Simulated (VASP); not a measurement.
# Ta (Fm-3m) in VASP: single point with PBE

Aim: the single point of Ta with PBE.

Program: VASP 6.6.1. These are calculated values, not measurements. Logs are shortened: lines on timing, memory, paths and dates and some standing lists are left out, and cuts for length are marked.

**1. The cell of the first run**

It takes space group Fm-3m (No. 225, cubic). The conventional cell has a = 4.223 Å, b = 4.223 Å, c = 4.223 Å, α = 90.00°, β = 90.00°, γ = 90.00°. Within 3.9 Å of Ta (site symmetry m-3m) lie 12 Ta at 2.99 Å.

This isn't the form of Ta at room conditions, which is bcc.

**2. Single point, PBE (18.83 Å³/atom)**

Input file INCAR:

```
PREC = Accurate
ENCUT = 500
EDIFF = 1E-6
ISMEAR = 0
SIGMA = 0.05
LREAL = False
LASPH = True
NELM = 120
ALGO = Normal
ISIF = 2
LWAVE = False
LCHARG = False
GGA = PE
NBANDS = 12
GGA_COMPAT = False
```

Input file KPOINTS:

```
regular mesh
0
Gamma
  18 18 18
```

Input file POSCAR:

```
Ta
1.0
    0.0000000000      2.1114925796      2.1114925796
    2.1114925796      0.0000000000      2.1114925796
    2.1114925796      2.1114925796      0.0000000000
Ta
1
Direct
    0.0000000000      0.0000000000      0.0000000000
```

Potentials or basis: VASP PAW PBE potentials, release 64 (Ta_pv).

On the command line:

```
$ cat potpaw_PBE.64/Ta_pv/POTCAR > POTCAR
$ mpirun -np 1 vasp_std > vasp.out
```

OUTCAR:

```text
PREC = Accurate
   ENCUT = 500
   EDIFF = 1E-6
   ISMEAR = 0
   LREAL = False
   LASPH = True
   NELM = 120
   ISIF = 2
   GGA = PE

 ion  position               nearest neighbor table
   1  0.000  0.000  0.000-

  LATTYP: Found a face centered cubic cell.
 ALAT       =     4.2229851592

  Lattice vectors:

 A1 = (   0.0000000000,   2.1114925796,   2.1114925796)
 A2 = (   2.1114925796,   0.0000000000,   2.1114925796)
 A3 = (   2.1114925796,   2.1114925796,   0.0000000000)

Analysis of symmetry for initial positions (statically):
=====================================================================
 Subroutine PRICEL returns:
 Original cell was already a primitive cell.

 Routine SETGRP: Setting up the symmetry group for a
 face centered cubic supercell.

 Subroutine GETGRP returns: Found 48 space group operations
 (whereof 48 operations were pure point group operations)
 out of a pool of 48 trial point group operations.

The static configuration has the point symmetry O_h .

Analysis of symmetry for dynamics (positions and initial velocities):
=====================================================================
 Subroutine PRICEL returns:
 Original cell was already a primitive cell.

 Routine SETGRP: Setting up the symmetry group for a
 face centered cubic supercell.

 Subroutine GETGRP returns: Found 48 space group operations
 (whereof 48 operations were pure point group operations)
 out of a pool of 48 trial point group operations.

The dynamic configuration has the point symmetry O_h .

 Subroutine INISYM returns: Found 48 space group operations
 (whereof 48 operations are pure point group operations),
 and found     1 'primitive' translations

----------------------------------------------------------------------------------------

                                     Primitive cell

  volume of cell :      18.8278

  direct lattice vectors                    reciprocal lattice vectors
     0.000000000  2.111492580  2.111492580    -0.236799317  0.236799317  0.236799317
     2.111492580  0.000000000  2.111492580     0.236799317 -0.236799317  0.236799317
     2.111492580  2.111492580  0.000000000     0.236799317  0.236799317 -0.236799317

  length of vectors
     2.986101443  2.986101443  2.986101443     0.410148448  0.410148448  0.410148448

  position of ions in fractional coordinates (direct lattice)
     0.000000000  0.000000000  0.000000000

  ion indices of the primitive-cell ions
   primitive index   ion index
                 1           1

----------------------------------------------------------------------------------------

 KPOINTS: regular mesh

Automatic generation of k-mesh.
 Grid dimensions read from file:
 generate k-points for:   18   18   18

 Generating k-lattice:

  Cartesian coordinates                     Fractional coordinates (reciprocal lattice)
    -0.013155518  0.013155518  0.013155518     0.055555556  0.000000000  0.000000000
     0.013155518 -0.013155518  0.013155518     0.000000000  0.055555556  0.000000000
     0.013155518  0.013155518 -0.013155518     0.000000000  0.000000000  0.055555556

  Length of vectors
     0.022786025  0.022786025  0.022786025

  Shift w.r.t. Gamma in fractional coordinates (k-lattice)
     0.000000000  0.000000000  0.000000000

 Subroutine IBZKPT returns following result:
 ===========================================

 Found    195 irreducible k-points:

 Following reciprocal coordinates:
            Coordinates               Weight
  0.000000  0.000000  0.000000      1.000000
  0.055556  0.000000  0.000000      8.000000
  0.111111  0.000000  0.000000      8.000000
  0.166667  0.000000  0.000000      8.000000
  0.222222  0.000000  0.000000      8.000000
  0.277778  0.000000  0.000000      8.000000
[... 16 lines left out ...]
 -0.277778  0.055556  0.000000     24.000000
 -0.222222  0.055556  0.000000     24.000000
 [... further k-points ...]
   k-points           NKPTS =    195   k-points in BZ     NKDIM =    195   number of bands    NBANDS=     12
   number of dos      NEDOS =    301   number of ions     NIONS =      1
   total plane-waves  NPLWV =  13824
   dimension x,y,z NGX =    24 NGY =   24 NGZ =   24
   dimension x,y,z NGXF=    48 NGYF=   48 NGZF=   48
   ions per type =               1
   NGX,Y,Z   is equivalent  to a cutoff of  13.36, 13.36, 13.36 a.u.
   NGXF,Y,Z  is equivalent  to a cutoff of  26.72, 26.72, 26.72 a.u.
 SYSTEM =  unknown system
   PREC   = accura    normal or accurate (medium, high low for compatibility)
   ISTART =      0    job   : 0-new  1-cont  2-samecut
   ICHARG =      2    charge: 1-file 2-atom 10-const
   ISPIN  =      1    spin polarized calculation?
   LNONCOLLINEAR =      F non collinear calculations
   LSORBIT =      F    spin-orbit coupling
   LASPH  =      T    aspherical Exc in radial PAW
   ENCUT  =  500.0 eV  36.75 Ry    6.06 a.u.   5.44  5.44  5.44*2*pi/ulx,y,z
   NELM   =    120;   NELMIN=  2; NELMDL= -5     # of ELM steps
   EDIFF  = 0.1E-05   stopping-criterion for ELM
   LREAL  =      F    real-space projection
   EDIFFG = 0.1E-04   stopping-criterion for IOM
   NSW    =      0    number of steps for IOM
   IBRION =     -1    ionic relax: 0-MD 1-quasi-New 2-CG
   NFREE  =      0    steps in history (QN), initial steepest desc. (CG)
   ISIF   =      2    stress and relaxation
   ISYM   =      2    0-nonsym 1-usesym 2-fastsym
   POTIM  = 0.5000    time-step for ionic-motion
   TEBEG  =    0.0;   TEEND  =   0.0 temperature during run
   PSTRESS=    0.0 pullay stress
   NELECT =      11.0000    total number of electrons
   NUPDOWN=      -1.0000    fix difference up-down
   EMIN   =  10.00;   EMAX   =-10.00  energy-range for DOS
   EFERMI =   0.00;   METHOD = LEGACY
   ISMEAR =     0;   SIGMA  =   0.05  broadening in eV -4-tet -1-fermi 0-gaus
   EFERMI_NEDOS =   21; number of points for ismear=-14 and -15
   IALGO  =     38    algorithm
   IMIX   =      4    mixing-type and parameters
     AMIX     =   0.40;   BMIX     =  1.00
     AMIX_MAG =   1.60;   BMIX_MAG =  1.00
  volume/ion in A,a.u.               =      18.83       127.06
  Fermi-wavevector in a.u.,A,eV,Ry     =   1.368588  2.586257 25.484175  1.873034
  Thomas-Fermi vector in A             =   2.494539
   LORBIT       =      0    0 simple, 1 ext, 2 COOP (PROOUT), +10 PAW based schemes
   GGA     = PE    functional components
   LHFCALC =     F    Hartree Fock is set to
   AEXX    =    0.0000 exact exchange contribution
   IVDW    =     0    specifies the selected vdW correction
   LEPSILON=     F    determine dielectric tensor
   LRPA    =     F    only Hartree local field effects (RPA)
 non-spin polarized calculation
 Gauss-broadening in eV      SIGMA  =   0.05
  energy-cutoff  :      500.00
  volume of cell :       18.83
 maximum number of plane-waves:       531
 NGX is ok and might be reduce to    24

 number of electron      11.0000001 magnetization

 Free energy of the ion-electron system (eV)
  ---------------------------------------------------
  ext. energy  EPLUGINS =         0.00000000
  ---------------------------------------------------
  free energy    TOTEN  =       -11.57299713 eV

  energy without entropy =      -11.57115977  energy(sigma->0) =      -11.57207845

 E-fermi :   5.4977     XC(G=0): -12.3969

 val. band max:        5.4911627526   @ k =   0.5000   0.1667   0.0000
 cond. band min:       5.5120286026   @ k =  -0.1667   0.2222   0.0556
 fundamental gap:      0.0208658499
 Fermi energy:         5.4977137330

 k-point     1 :       0.0000    0.0000    0.0000
  band No.  band energies     occupation
      1     -28.1396      2.00000
      2     -28.1396      2.00000
      3     -28.1396      2.00000
      4      -2.6146      2.00000
      5       5.9483      0.00000
      6       5.9483      0.00000
      7       5.9483      0.00000
      8       8.9342      0.00000
      9       8.9342      0.00000
     10      17.9562      0.00000
     11      19.6212      0.00000
     12      22.8008      0.00000

 k-point     2 :       0.0556    0.0000    0.0000
  band No.  band energies     occupation
      1     -28.1721      2.00000
      2     -28.1437      2.00000
      3     -28.1437      2.00000
      4      -2.4907      2.00000
      5       5.8397      0.00000
      6       6.0079      0.00000
      7       6.0079      0.00000
      8       8.8753      0.00000
      9       8.8753      0.00000
     10      18.2180      0.00000
     11      19.6214      0.00000
     12      22.1391      0.00000

 k-point     3 :       0.1111    0.0000    0.0000
  band No.  band energies     occupation
      1     -28.2649      2.00000
      2     -28.1555      2.00000
      3     -28.1555      2.00000
      4      -2.1311      2.00000
      5       5.5567      0.09513
      6       6.1629      0.00000
      7       6.1629      0.00000
      8       8.7415      0.00000
      9       8.7415      0.00000
     10      18.9150      0.00000
     11      19.6204      0.00000
     12      20.9903      0.00000
[... 286 lines left out ...]
 k-point    23 :      -0.2778    0.0556    0.0000
  band No.  band energies     occupation
      1     -28.8005      2.00000
      2     -28.2612      2.00000
      3     -28.2166      2.00000
      4       0.1240      2.00000
      5       4.7213      2.00000
      6       6.1243      0.00000
      7       6.3018      0.00000
      8       8.9704      0.00000
      9       9.9785      0.00000
     10      17.5009      0.00000
     11      19.6209      0.00000
     12      21.2916      0.00000

 k-point    24 :      -0.2222    0.0556    0.0000
  band No.  band energies     occupation
      1     -28.6338      2.00000
      2     -28.2371      2.00000
      3     -28.1927      2.00000
      4      -0.5500      2.00000
      5       4.7576      2.00000
      6       6.3081      0.00000
      7       6.4711      0.00000
      8       8.4401      0.00000
      9       9.4135      0.00000
     10      18.3506      0.00000
     11      19.6231      0.00000
     12      21.6930      0.00000

 [... further k-points ...]

------------------------ aborting loop because EDIFF is reached ----------------------------------------

  FORCE on cell =-STRESS in cart. coord.  units (eV):
  Direction    XX          YY          ZZ          XY          YZ          ZX
  --------------------------------------------------------------------------------------
  -------------------------------------------------------------------------------------
  Total        0.0093116      0.0093116      0.0093116      0.0000000      0.0000000      0.0000000
  in kB        0.7923886      0.7923886      0.7923886      0.0000000      0.0000000      0.0000000
  external PRESSURE =       0.7923886 kB  Pullay stress =       0.0000000 kB

 VOLUME and BASIS-vectors are now :
 -----------------------------------------------------------------------------
  energy-cutoff  :      500.00
  volume of cell :       18.83
      direct lattice vectors                 reciprocal lattice vectors
     0.000000000  2.111492580  2.111492580    -0.236799317  0.236799317  0.236799317
     2.111492580  0.000000000  2.111492580     0.236799317 -0.236799317  0.236799317
     2.111492580  2.111492580  0.000000000     0.236799317  0.236799317 -0.236799317

 POSITION                                       TOTAL-FORCE (eV/Angst)
 -----------------------------------------------------------------------------------
      0.00000      0.00000      0.00000         0.000000      0.000000      0.000000
 -----------------------------------------------------------------------------------
    total drift:                               -0.000000      0.000000      0.000000

  FREE ENERGIE OF THE ION-ELECTRON SYSTEM (eV)
  ---------------------------------------------------
  free  energy   TOTEN  =       -11.5729971319 eV

  energy  without entropy=      -11.5711597693  energy(sigma->0) =      -11.57207845
```

Run time: 23 s. Hardware: 1 thread of Intel Xeon 8481C, shared host; peak memory 0.17 GiB.

What came out:

| Property | Result |
| --- | --- |
| Free energy | -11.5730 eV |
| Pressure | 0.1 GPa |
| Band gap on the k mesh | zero (an odd number of electrons rules out a gap without spin polarisation) |

Caveat: spin-orbit coupling is left out, which moves the levels of the heavy elements.

The gap in the log of VASP goes by the Fermi energy; the results here count the filled bands.